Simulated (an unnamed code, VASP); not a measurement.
# One calculation of MoSe2, two programs

INCAR

```
SYSTEM = MoSe2
  PREC = Accurate
  ENCUT = 400
  EDIFF = 1E-6
  ISMEAR = 0
  SIGMA = 0.02
  LREAL = .FALSE.
  LASPH = .TRUE.
  NELM = 120
  ALGO = Normal
  ISIF = 2
  LWAVE = .FALSE.
  LCHARG = .FALSE.
  LDIPOL = .TRUE.
  IDIPOL = 3
  DIPOL = 0.5 0.5 0.500
  GGA = PE
  IVDW = 12
  NBANDS = 20
  GGA_COMPAT = .FALSE.
  NELMDL = -8
```

KPOINTS

```
Automatic mesh
0
G
  9 9 1
  0 0 0
```

File POSCAR:

```
MoSe2
1.0
    3.1510000000      0.0000000000      0.0000000000
   -1.5755000000      2.7288460473      0.0000000000
    0.0000000000      0.0000000000     32.6832869434
Se Mo
2 1
Direct
    0.3333333333      0.6666666667      0.4469645365
    0.3333333333      0.6666666667      0.5530126218
    0.0000000000      0.0000000000      0.4999876162
```

Input for the unnamed code:

```yaml
crystal:
  lattice:
    - [3.151, 0.0, 0.0]
    - [-1.5755, 2.7288460473, 0.0]
    - [0.0, 0.0, 32.6832869434]
  atoms:
    - { symbol: Se, position: [0.3333333333, 0.6666666667, 0.4469645365] }
    - { symbol: Mo, position: [0.0, 0.0, 0.4999876162] }
    - { symbol: Se, position: [0.3333333333, 0.6666666667, 0.5530126218] }
  periodic: [true, true, false]
basis:
  ecutwfc: 420
kpoints:
  mp_grid: { grid: [9, 9, 1] }
hamiltonian:
  xc: pbe
  pseudopotentials: { kind: paw, paw: { folder: soft_1 } }
  dispersion: d3bj
scf:
  occupations: { method: gaussian, width: 0.02 }
output:
  forces: true
  stress: true
  eigenvalues: true
```

Alike in both runs: task single point; functional PBE; dispersion D3(BJ); k mesh 9 × 9 × 1; occupations gaussian, width 0.02 eV; no spin polarisation.

```csv
,VASP,unnamed code
version,VASP 6.6.1,unnamed code
potentials or method,"VASP PAW PBE potentials, release 64 (Se, Mo_sv), cutoff 400 eV","scalar-relativistic, plane waves, PAW"
valence electrons in the cell,26,46
```

The unnamed code gave:

```
gap on the k mesh at the Fermi level (eV) : 1.41
least direct gap on the mesh (eV)         : 2.01
rms of the force components (eV/Å)        : 0.069
```

Problem. Which values does VASP return?

Solution. gap on the k mesh at the Fermi level (eV): 1.41; least direct gap on the mesh (eV): 2.02; rms of the force components (eV/Å): 0.048.

VASP's potentials hold 26 valence electrons a cell and the unnamed code's 46, so a difference there can come from the potentials and not from the codes. The unnamed code's warnings: structure snapped to symmetry.

Run times:

|  | unnamed code | VASP |
| --- | --- | --- |
| wall time | 9.9 s | not given |
| run on | 2 threads | 1 core |
| processor | Arm Neoverse N1 | Intel Xeon 8259CL |
| launch command | `dft run input.yaml --threads 2 --pin off --max-ram 6144MiB --backend cpu --events-out ev --progress --plain --runs-dir out` | `mpirun -np 1 vasp_std > vasp.out` |

Each run was timed once on a host shared with other jobs, which can slow it. A run may also have computed things that aren't shown. The unnamed code was a development build. These times show the scale of the cost.
